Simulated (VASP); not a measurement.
Al3B2Sb:

```xyz
6
Lattice="2.6413 -1.5285 0.0000 2.6413 1.5285 0.0000 -1.8933 0.0000 11.0180" Properties=species:S:1:pos:R:3 pbc="T T T"
Al    0.0277    0.0000    1.5161
Al    3.4029    0.0000    9.1888
Al    1.6473    0.0000    6.9816
B    -0.1105    0.0000   10.8317
B     1.6503    0.0000   10.9715
Sb    1.7173    0.0000    4.0314
```

| Item | Value |
| --- | --- |
| Program | VASP 6.6.1 |
| Task | relaxation of cell and atoms |
| Functional | PBE |
| Potentials or basis | VASP PAW PBE potentials, release 64 (Al, B, Sb) |
| Cutoff | 500 eV |
| k mesh | 6 × 6 × 2 |
| Occupations | gaussian, width 0.1 eV |
| Spin | no spin polarisation |

At the start: pressure 0.2 GPa; volume 14.83 Å³/atom.

Problem. Where does the relaxation end?

Solution. Over 12 steps the energy falls by 9.2 meV/atom and the volume is 14.79 Å³/atom (-0.3 %); space group Cm (No. 8, to 0.1 Å) before and after.

The path:
```
step  energy change (eV)  largest force (eV/Å)  pressure (GPa)  volume (Å³)
   1              0.0000                0.2494            0.16        88.96
   2             -0.0273                0.3381           -0.33        89.15
   3              0.0383                0.3305           -1.60        89.61
   4             -0.0362                0.3159           -0.74        89.27
   5             -0.0464                0.1190            0.13        88.37
   6             -0.0464                0.1085            0.19        88.32
   7             -0.0503                0.1070            0.28        88.36
   8             -0.0504                0.0913            0.27        88.35
   9             -0.0526                0.0731           -0.14        88.72
  10             -0.0532                0.0678           -0.52        89.09
  11             -0.0546                0.0447           -0.23        88.85
  12             -0.0549                0.0345           -0.05        88.71
```

Final structure:
```yaml
crystal:
  lattice:
    - [2.66132, -1.54007, -0.00797]
    - [2.66132, 1.54007, -0.00797]
    - [-1.94051, 0.00000, 10.82794]
  atoms:
    - { symbol: Al, position: [0.05551, 0.05551, 0.14143] }
    - { symbol: Al, position: [0.94341, 0.94341, 0.83464] }
    - { symbol: Al, position: [0.53773, 0.53773, 0.62980] }
    - { symbol: B, position: [0.33153, 0.33153, 0.98580] }
    - { symbol: B, position: [0.66962, 0.66962, 0.99936] }
    - { symbol: Sb, position: [0.45575, 0.45575, 0.35897] }
```

Caveat: the k points lie up to 0.39 Å⁻¹ apart in the final cell, too coarse for converged energies and pressures of a metal.

Cost: the PBE cell relaxation behind this (6 atoms in its input) needed 5.2 min on one MPI rank of Intel Xeon 8481C. Command: `mpirun -np 1 vasp_std > vasp.out`. The host was shared, so the time is rough.
